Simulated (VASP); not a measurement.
Wanted: the native input for a VASP 6.6.1 run.

```yaml
Task: single point
Functional: PBEsol
Potentials_or_basis: VASP PAW PBE potentials, release 64 (Ti_sv, Si)
Cutoff: 520 eV
k_mesh: 18 × 24 × 24
Occupations: gaussian, width 0.15 eV
Spin: no spin polarisation
Dipole_correction: no
Further_INCAR_settings: ALGO = Normal; EDIFF = 1e-07; NBANDS = 15
```

The structure of TiSi lies in POSCAR:

```
TiSi
1.0
    4.0860627571      0.0000000000      0.0000000000
    0.0000000000      1.9420565336      1.7804194723
    0.0000000000     -1.9420565336      1.7804194723
Ti Si
1 1
Direct
    0.0000000000      0.0507344298      0.0507344298
    0.5000000000      0.5507655702      0.5507655702
```

This cell differs from its parent crystal: ratio of the length along z to the lengths across it x 0.8, volume and fractional coordinates fixed.

These files were run (other wordings do the same):

INCAR

```
  PREC = Accurate
  ENCUT = 520
  EDIFF = 1E-7
  ISMEAR = 0
  SIGMA = 0.15
  LREAL = F
  LASPH = T
  NELM = 60
  ALGO = Normal
  ISIF = 2
  LWAVE = F
  LCHARG = F
  GGA = PS
  NBANDS = 15
```

KPOINTS

```
Automatic mesh
0
Gamma
  18 24 24
```

Potentials or basis: VASP PAW PBE potentials, release 64 (Ti_sv, Si).

Run with:

```console
$ cat potpaw_PBE.64/Ti_sv/POTCAR potpaw_PBE.64/Si/POTCAR > POTCAR
$ mpirun -np 1 vasp_std > vasp.out
```

Results of the run:

```
Pressure               : -1.6 GPa
Band gap on the k mesh : zero (bands 8 and 9 overlap by 1.92 eV)
```

Caveat: the stress differs along the axes, from -12 to 5 GPa; the PAW data sets were made with another functional, which shifts forces and pressure a little.

Wall time 18 min on 1 thread of Intel Xeon 8259CL, with other jobs on the host, peak memory 0.67 GiB.
